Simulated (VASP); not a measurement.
MgS:

```xyz
2
Lattice="0.0000 2.8259 2.8259 2.8259 0.0000 2.8259 2.8259 2.8259 0.0000" Properties=species:S:1:pos:R:3 pbc="T T T"
Mg    0.0000    0.0000    0.0000
S     4.2388    4.2388    4.2388
```

Base run:

```yaml
Program: VASP 6.6.1
Functional: r2SCAN
Potentials_or_basis: VASP PAW PBE potentials, release 64 (Mg, S)
Cutoff: 660 eV
k_mesh: 8 × 8 × 8
Occupations: gaussian, width 0.02 eV
Spin: no spin polarisation
```

Its results: band gap on the k mesh 4.16 eV; pressure 0.1 GPa.

**Question.** The run is repeated on the same cell with these changes: functional from r2SCAN to PBEsol; cutoff from 660 eV to 600 eV; occupations from gaussian, width 0.02 eV to gaussian, width 0.01 eV. What comes out?

**Answer.** Band gap on the k mesh 3.32 eV; pressure -0.1 GPa.

Caveats: the PAW data sets were made with another functional, which shifts forces and pressure a little.

A k mesh can miss the band edges.

Wall times with 2 atoms in the input: PBEsol single point, 15 s; r2SCAN single point, 71 s. They ran on one MPI rank of Intel Xeon 8481C. The times give a sense of scale, and aren't a controlled comparison. The hosts were shared with other jobs, which can slow a run.
